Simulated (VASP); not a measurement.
A run of VASP 6.6.1 is set up as follows.

Contents of INCAR:

```
  PREC = Accurate
  ENCUT = 400
  EDIFF = 1E-6
  ISMEAR = 0
  SIGMA = 0.1
  LREAL = F
  LASPH = T
  NELM = 120
  ALGO = Normal
  ISIF = 2
  LWAVE = F
  LCHARG = F
  LDIPOL = T
  IDIPOL = 3
  DIPOL = 0.5 0.5 0.289
  NBANDS = 20
  GGA_COMPAT = F
  NELMDL = -8
```

File KPOINTS:

```
regular mesh
0
Gamma
  12 12 1
```

File POSCAR:

```
Ir
1.0
    2.6946510889      0.0000000000      0.0000000000
   -1.3473255444      2.3336362973      0.0000000000
    0.0000000000      0.0000000000     21.2769546740
Ir
3
Direct
    0.6666666667      0.3333333333      0.1879968286
    0.3333333333      0.6666666667      0.2885049938
    0.0000000000      0.0000000000      0.3890103072
```

Potentials or basis: VASP PAW LDA potentials, release 64 (Ir).

The run is started by

```console
$ cat potpaw_LDA.64/Ir/POTCAR > POTCAR
$ mpirun -np 1 vasp_std > vasp.out
```

(1) Predict the largest force.

(2) What does it give for the band gap on the k mesh?

## Answers

(1) 0.126 eV/Å.

(2) zero (an odd number of electrons rules out a gap without spin polarisation).

Caveat: spin-orbit coupling is left out, which moves the levels of the heavy elements.

Timing: the LDA single point behind this (3 atoms in its input) needed 44 s (wall time) on one MPI rank of Intel Xeon 8481C. The host was shared with other jobs.
